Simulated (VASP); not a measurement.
# Cu3Mo2 (P-3m1) in VASP: single point with PBE

Aim: the single point of Cu3Mo2 with PBE.

Everything below comes from runs of VASP 6.6.1. Logs are shortened: lines on timing, memory, paths and dates and some standing lists are left out, and cuts for length are marked.

**1. The cell of the first run**

Symmetry: P-3m1, No. 164, trigonal system. The conventional cell has a = 4.184 Å, b = 4.184 Å, c = 5.248 Å, α = 90.00°, β = 90.00°, γ = 120.00°. Within 3.4 Å of Cu (site symmetry 3m) lie 5 Mo at 2.57 to 2.77 Å and 6 Cu at 2.70 to 3.15 Å. Cu (site symmetry -3m) has 6 Mo at 2.50 Å and 6 Cu at 3.15 Å within 3.3 Å. Within 3.3 Å of Mo (site symmetry 3m) lie 8 Cu at 2.50 to 2.77 Å and 3 Mo at 2.75 Å.

The cell was generated, and may not be a known phase.

**2. Single point, PBE**

Input file INCAR:

```
SYSTEM = Cu3Mo2
  PREC = Accurate
  ENCUT = 600
  EDIFF = 1E-6
  ISMEAR = 0
  SIGMA = 0.2
  LREAL = .False.
  LASPH = .True.
  NELM = 120
  ALGO = Normal
  ISIF = 2
  LWAVE = .False.
  LCHARG = .False.
  GGA = PE
  NBANDS = 38
  GGA_COMPAT = .False.
```

Input file KPOINTS:

```
Automatic mesh
0
Gamma
  5 5 3
  0 0 0
```

Input file POSCAR:

```
Cu3Mo2
1.0
    4.1837903418     -0.0000000033      0.0000000000
   -2.0918951680      3.6232687217      0.0000000000
    0.0000000000      0.0000000000      5.2476596375
Cu Mo
3 2
Direct
    0.6666666667      0.3333333333      0.3840545027
    0.3333333333      0.6666666667      0.6159454973
    0.0000000000      0.0000000000      0.0000000000
    0.6666666667      0.3333333333      0.8740991774
    0.3333333333      0.6666666667      0.1259008226
```

Potentials or basis: VASP PAW PBE potentials, release 64 (Cu, Mo_sv).

Run with:

```console
> cat potpaw_PBE.64/Cu/POTCAR potpaw_PBE.64/Mo_sv/POTCAR > POTCAR
> mpirun -np 1 vasp_std > vasp.out
```

OUTCAR:

```text
SYSTEM = Cu3Mo2
   PREC = Accurate
   ENCUT = 600
   EDIFF = 1E-6
   ISMEAR = 0
   LREAL = .False.
   LASPH = .True.
   NELM = 120
   ISIF = 2
   GGA = PE

 ion  position               nearest neighbor table
   1  0.667  0.333  0.384-   4 2.57   4 2.68   2 2.70   2 2.70   2 2.70   5 2.77   5 2.77   5 2.77

   2  0.333  0.667  0.616-   5 2.57   5 2.68   1 2.70   1 2.70   1 2.70   4 2.77   4 2.77   4 2.77

   3  0.000  0.000  0.000-   4 2.50   5 2.50   5 2.50   4 2.50   4 2.50   5 2.50
   4  0.667  0.333  0.874-   3 2.50   3 2.50   3 2.50   1 2.57   1 2.68   5 2.75   5 2.75   5 2.75
                             2 2.77   2 2.77   2 2.77
   5  0.333  0.667  0.126-   3 2.50   3 2.50   3 2.50   2 2.57   2 2.68   4 2.75   4 2.75   4 2.75
                             1 2.77   1 2.77   1 2.77

  LATTYP: Found a hexagonal cell.
 ALAT       =     4.1837903418
 C/A-ratio  =     1.2542836062

  Lattice vectors:

 A1 = (   4.1837903418,  -0.0000000033,   0.0000000000)
 A2 = (  -2.0918951680,   3.6232687217,   0.0000000000)
 A3 = (   0.0000000000,   0.0000000000,   5.2476596375)

Analysis of symmetry for initial positions (statically):
=====================================================================
 Subroutine PRICEL returns:
 Original cell was already a primitive cell.

 Routine SETGRP: Setting up the symmetry group for a
 hexagonal supercell.

 Subroutine GETGRP returns: Found 12 space group operations
 (whereof 12 operations were pure point group operations)
 out of a pool of 24 trial point group operations.

The static configuration has the point symmetry D_3d.

Analysis of symmetry for dynamics (positions and initial velocities):
=====================================================================
 Subroutine PRICEL returns:
 Original cell was already a primitive cell.

 Routine SETGRP: Setting up the symmetry group for a
 hexagonal supercell.

 Subroutine GETGRP returns: Found 12 space group operations
 (whereof 12 operations were pure point group operations)
 out of a pool of 24 trial point group operations.

The dynamic configuration has the point symmetry D_3d.

 Subroutine INISYM returns: Found 12 space group operations
 (whereof 12 operations are pure point group operations),
 and found     1 'primitive' translations

----------------------------------------------------------------------------------------

                                     Primitive cell

  volume of cell :      79.5493

  direct lattice vectors                    reciprocal lattice vectors
     4.183790342 -0.000000003  0.000000000     0.239017713  0.137996941  0.000000000
    -2.091895168  3.623268722  0.000000000     0.000000000  0.275993882  0.000000000
     0.000000000  0.000000000  5.247659637     0.000000000  0.000000000  0.190561139

  length of vectors
     4.183790342  4.183790342  5.247659637     0.275993882  0.275993882  0.190561139

  position of ions in fractional coordinates (direct lattice)
     0.666666667  0.333333333  0.384054503
     0.333333333  0.666666667  0.615945497
     0.000000000  0.000000000  0.000000000
     0.666666667  0.333333333  0.874099177
     0.333333333  0.666666667  0.125900823

  ion indices of the primitive-cell ions
   primitive index   ion index
                 1           1
                 2           2
                 3           3
                 4           4
                 5           5

----------------------------------------------------------------------------------------

 KPOINTS: Automatic mesh

Automatic generation of k-mesh.
 Grid dimensions read from file:
 generate k-points for:    5    5    3

 Generating k-lattice:

  Cartesian coordinates                     Fractional coordinates (reciprocal lattice)
     0.047803543  0.027599388  0.000000000     0.200000000  0.000000000  0.000000000
     0.000000000  0.055198776  0.000000000     0.000000000  0.200000000  0.000000000
     0.000000000  0.000000000  0.063520380     0.000000000  0.000000000  0.333333333

  Length of vectors
     0.055198776  0.055198776  0.063520380

  Shift w.r.t. Gamma in fractional coordinates (k-lattice)
     0.000000000  0.000000000  0.000000000

 Subroutine IBZKPT returns following result:
 ===========================================

 Found     12 irreducible k-points:

 Following reciprocal coordinates:
            Coordinates               Weight
  0.000000  0.000000  0.000000      1.000000
  0.200000  0.000000  0.000000      6.000000
  0.400000  0.000000  0.000000      6.000000
  0.200000  0.200000  0.000000      6.000000
  0.400000  0.200000  0.000000      6.000000
  0.000000  0.000000  0.333333      2.000000
  0.200000  0.000000  0.333333      6.000000
 -0.000000  0.200000  0.333333      6.000000
  0.400000  0.000000  0.333333      6.000000
  0.000000  0.400000  0.333333      6.000000
  0.200000  0.200000  0.333333     12.000000
  0.400000  0.200000  0.333333     12.000000
   k-points           NKPTS =     12   k-points in BZ     NKDIM =     12   number of bands    NBANDS=     38
   number of dos      NEDOS =    301   number of ions     NIONS =      5
   total plane-waves  NPLWV =  54432
   dimension x,y,z NGX =    36 NGY =   36 NGZ =   42
   dimension x,y,z NGXF=    72 NGYF=   72 NGZF=   84
   ions per type =               3   2
   NGX,Y,Z   is equivalent  to a cutoff of  14.30, 14.30, 13.31 a.u.
   NGXF,Y,Z  is equivalent  to a cutoff of  28.61, 28.61, 26.61 a.u.
 SYSTEM =  Cu3Mo2
   PREC   = accura    normal or accurate (medium, high low for compatibility)
   ISTART =      0    job   : 0-new  1-cont  2-samecut
   ICHARG =      2    charge: 1-file 2-atom 10-const
   ISPIN  =      1    spin polarized calculation?
   LNONCOLLINEAR =      F non collinear calculations
   LSORBIT =      F    spin-orbit coupling
   LASPH  =      T    aspherical Exc in radial PAW
   ENCUT  =  600.0 eV  44.10 Ry    6.64 a.u.   8.36  8.36 10.48*2*pi/ulx,y,z
   NELM   =    120;   NELMIN=  2; NELMDL= -5     # of ELM steps
   EDIFF  = 0.1E-05   stopping-criterion for ELM
   LREAL  =      F    real-space projection
   EDIFFG = 0.1E-04   stopping-criterion for IOM
   NSW    =      0    number of steps for IOM
   IBRION =     -1    ionic relax: 0-MD 1-quasi-New 2-CG
   NFREE  =      0    steps in history (QN), initial steepest desc. (CG)
   ISIF   =      2    stress and relaxation
   ISYM   =      2    0-nonsym 1-usesym 2-fastsym
   POTIM  = 0.5000    time-step for ionic-motion
   TEBEG  =    0.0;   TEEND  =   0.0 temperature during run
   PSTRESS=    0.0 pullay stress
   NELECT =      61.0000    total number of electrons
   NUPDOWN=      -1.0000    fix difference up-down
   EMIN   =  10.00;   EMAX   =-10.00  energy-range for DOS
   EFERMI =   0.00;   METHOD = LEGACY
   ISMEAR =     0;   SIGMA  =   0.20  broadening in eV -4-tet -1-fermi 0-gaus
   EFERMI_NEDOS =   21; number of points for ismear=-14 and -15
   IALGO  =     38    algorithm
   IMIX   =      4    mixing-type and parameters
     AMIX     =   0.40;   BMIX     =  1.00
     AMIX_MAG =   1.60;   BMIX_MAG =  1.00
  volume/ion in A,a.u.               =      15.91       107.36
  Fermi-wavevector in a.u.,A,eV,Ry     =   1.498440  2.831641 30.549473  2.245323
  Thomas-Fermi vector in A             =   2.610199
   LORBIT       =      0    0 simple, 1 ext, 2 COOP (PROOUT), +10 PAW based schemes
   GGA     = PE    functional components
   LHFCALC =     F    Hartree Fock is set to
   AEXX    =    0.0000 exact exchange contribution
   IVDW    =     0    specifies the selected vdW correction
   LEPSILON=     F    determine dielectric tensor
   LRPA    =     F    only Hartree local field effects (RPA)
 non-spin polarized calculation
 Gauss-broadening in eV      SIGMA  =   0.20
  energy-cutoff  :      600.00
  volume of cell :       79.55
 maximum number of plane-waves:      2691
 NGX is ok and might be reduce to    36

 number of electron      60.9999983 magnetization

 Free energy of the ion-electron system (eV)
  ---------------------------------------------------
  ext. energy  EPLUGINS =         0.00000000
  ---------------------------------------------------
  free energy    TOTEN  =       -29.86740264 eV

  energy without entropy =      -29.80744415  energy(sigma->0) =      -29.83742339

 E-fermi :   7.4706     XC(G=0): -11.8394

 val. band max:        7.4516698841   @ k =   0.4000   0.2000   0.0000
 cond. band min:       7.4721974926   @ k =   0.4000   0.2000   0.3333
 fundamental gap:      0.0205276085
 Fermi energy:         7.4706482035

 k-point     1 :       0.0000    0.0000    0.0000
  band No.  band energies     occupation
      1     -53.2549      2.00000
      2     -53.1019      2.00000
      3     -27.4799      2.00000
      4     -27.4799      2.00000
      5     -27.4089      2.00000
      6     -27.2204      2.00000
[... 30 lines left out ...]
     37      14.1633      0.00000
     38      14.1633      0.00000

 k-point     2 :       0.2000    0.0000    0.0000
  band No.  band energies     occupation
      1     -53.2418      2.00000
      2     -53.1147      2.00000
      3     -27.5110      2.00000
      4     -27.4982      2.00000
      5     -27.4345      2.00000
      6     -27.1828      2.00000
[... 30 lines left out ...]
     37      12.1432      0.00000
     38      12.6941      0.00000

 k-point     3 :       0.4000    0.0000    0.0000
  band No.  band energies     occupation
      1     -53.2116      2.00000
      2     -53.1444      2.00000
      3     -27.5531      2.00000
      4     -27.5250      2.00000
      5     -27.4704      2.00000
      6     -27.1376      2.00000
[... 30 lines left out ...]
     37      10.5068      0.00000
[... 289 lines left out ...]
 k-point    11 :       0.2000    0.2000    0.3333
  band No.  band energies     occupation
      1     -53.2189      2.00000
      2     -53.1369      2.00000
      3     -27.5376      2.00000
      4     -27.5306      2.00000
      5     -27.4679      2.00000
      6     -27.1399      2.00000
[... 30 lines left out ...]
     37      11.6035      0.00000
     38      12.1117      0.00000

 k-point    12 :       0.4000    0.2000    0.3333
  band No.  band energies     occupation
      1     -53.1934      2.00000
      2     -53.1623      2.00000
      3     -27.5643      2.00000
      4     -27.5292      2.00000
      5     -27.4950      2.00000
      6     -27.1075      2.00000
[... 30 lines left out ...]
     37      10.3076      0.00000
     38      10.9127      0.00000

------------------------ aborting loop because EDIFF is reached ----------------------------------------

  FORCE on cell =-STRESS in cart. coord.  units (eV):
  Direction    XX          YY          ZZ          XY          YZ          ZX
  --------------------------------------------------------------------------------------
  -------------------------------------------------------------------------------------
  Total        0.2021554      0.2021554      0.2719955      0.0000000     -0.0000000      0.0000000
  in kB        4.0715510      4.0715510      5.4781778      0.0000000     -0.0000000      0.0000000
  external PRESSURE =       4.5404266 kB  Pullay stress =       0.0000000 kB

 VOLUME and BASIS-vectors are now :
 -----------------------------------------------------------------------------
  energy-cutoff  :      600.00
  volume of cell :       79.55
      direct lattice vectors                 reciprocal lattice vectors
     4.183790342 -0.000000003  0.000000000     0.239017713  0.137996941  0.000000000
    -2.091895168  3.623268722  0.000000000     0.000000000  0.275993882  0.000000000
     0.000000000  0.000000000  5.247659637     0.000000000  0.000000000  0.190561139

 POSITION                                       TOTAL-FORCE (eV/Angst)
 -----------------------------------------------------------------------------------
      2.09190      1.20776      2.01539         0.000000     -0.000000     -0.008717
      0.00000      2.41551      3.23227         0.000000     -0.000000      0.008717
      0.00000      0.00000      0.00000         0.000000     -0.000000      0.000000
      2.09190      1.20776      4.58697        -0.000000      0.000000      0.017707
      0.00000      2.41551      0.66068         0.000000     -0.000000     -0.017707
 -----------------------------------------------------------------------------------
    total drift:                                0.000000     -0.000000     -0.000000

  FREE ENERGIE OF THE ION-ELECTRON SYSTEM (eV)
  ---------------------------------------------------
  free  energy   TOTEN  =       -29.8674026433 eV

  energy  without entropy=      -29.8074441452  energy(sigma->0) =      -29.83742339
```

Run time: 45 s. Hardware: 1 thread of Intel Xeon 8481C, shared host; peak memory 0.23 GiB.

Results:

* Free energy: -29.8674 eV
* Pressure: 0.5 GPa
* Largest force: 0.018 eV/Å
* Band gap on the k mesh: zero (an odd number of electrons rules out a gap without spin polarisation)

Forces in eV/Å, atoms in the order of the input:
```
Cu   0.000  0.000 -0.009
Cu   0.000  0.000  0.009
Cu   0.000  0.000  0.000
Mo   0.000  0.000  0.018
Mo   0.000  0.000 -0.018
```

Levels at points of the mesh, in eV from the Fermi level:
| k point | band 27 | band 28 | band 29 | band 30 | band 31 | band 32 | band 33 | band 34 |
| --- | --- | --- | --- | --- | --- | --- | --- | --- |
| (0.00, 0.00, 0.00) | -1.34 | -1.34 | -0.57 | -0.57 | 1.28 | 1.28 | 2.00 | 2.00 |

Caveat: the k points lie up to 0.40 Å⁻¹ apart, too coarse for converged energies and pressures of a metal.

The gap in the log of VASP goes by the Fermi energy; the results here count the filled bands.